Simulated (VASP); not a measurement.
A run of VASP 6.6.1 is set up as follows.

INCAR

```
SYSTEM = SnSe2
PREC = Accurate
ENCUT = 400
EDIFF = 1E-6
ISMEAR = 0
SIGMA = 0.03
LREAL = .False.
LASPH = .True.
NELM = 120
ALGO = Normal
ISIF = 2
LWAVE = .False.
LCHARG = .True.
LDIPOL = .True.
IDIPOL = 3
DIPOL = 0.5 0.5 0.500
GGA = CA
LELF = .True.
LVHAR = .True.
LVACPOTAV = .True.
NBANDS = 20
GGA_COMPAT = .False.
NELMDL = -8
```

The input KPOINTS:

```
Automatic mesh
0
Gamma
  12 12 1
  0 0 0
```

File POSCAR:

```
SnSe2
1.0
    3.8500000000      0.0000000000      0.0000000000
   -1.9250000000      3.3341978046      0.0000000000
    0.0000000000      0.0000000000     17.1800000000
Se Sn
2 1
Direct
    0.3333330000      0.6666670000      0.4074505239
    0.6666670000      0.3333330000      0.5925494761
    0.0000000000      0.0000000000      0.5000000000
```

Potentials or basis: VASP PAW LDA potentials, release 64 (Se, Sn_d).

Command:

```bash
$ cat potpaw_LDA.64/Se/POTCAR potpaw_LDA.64/Sn_d/POTCAR > POTCAR
$ mpirun -np 1 vasp_std > vasp.out
```

(1) Predict the band gap on the k mesh.

(2) What does it give for the largest force?

Results:

(1) 0.69 eV (least direct gap 1.01 eV).

(2) 0.336 eV/Å.

Caveat: semilocal functionals underestimate gaps, and a narrow one can read as zero; spin-orbit coupling is left out, which moves the levels of the heavy elements.

Run time: the LDA single point behind this (3 atoms in its input) took 92 s (wall time) on one MPI rank of Intel Xeon 8481C. The host was shared with other jobs, which can slow a run.
